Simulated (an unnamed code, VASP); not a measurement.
**Two plane-wave programs on HfN**

```
Hf N
1.0
     0.00000    2.28242    2.28242
     2.27390    0.00853    2.27390
     2.27390    2.27390    0.00853
Hf N
1 1
Cartesian
  0.0000 0.0000 0.0000
  2.2739 2.2824 2.2824
```

Change from the starting cell: strain +0.0075 x Voigt [0, 0, 0, 1, 0, 0], atoms carried along.

Alike in both runs: task single point; functional PBE; k mesh 22 × 22 × 22; occupations gaussian, width 0.15 eV; no spin polarisation.

|  | VASP | unnamed code |
| --- | --- | --- |
| version | VASP 6.6.1 | unnamed code |
| potentials or method | VASP PAW PBE potentials, release 64 (Hf_pv, N) | scalar-relativistic, plane waves, PAW |
| plane-wave cutoff (eV) | 520 | 420 |
| valence electrons in the cell | 15 | 31 |

|  | VASP | unnamed code | unnamed code less VASP |
| --- | --- | --- | --- |
| gap on the k mesh at the Fermi level (eV) | none | none | - |
| pressure (GPa) | -2.3 | 0.0 | +2.34 |
| traceless stress, the component that is largest in VASP (GPa) | -0.90 | -0.88 | +0.012 |

A gap of «none» marks a metal or a gap that the smearing closes. VASP's potentials hold 15 valence electrons a cell and the unnamed code's 31, so a difference there can come from the potentials and not from the codes.

Neither program's run includes spin-orbit coupling.

How long it took:

- unnamed code: 41 s of wall time on 1 thread of an Arm Neoverse V1, started by `dft run input.yaml --threads 1 --pin off --max-ram 2560MiB --backend cpu --events-out ev --progress --plain --runs-dir out`.

Each time is that of a single run on a host shared with other jobs, which can slow it. A run may also have computed things that aren't shown. The unnamed code was a development build.
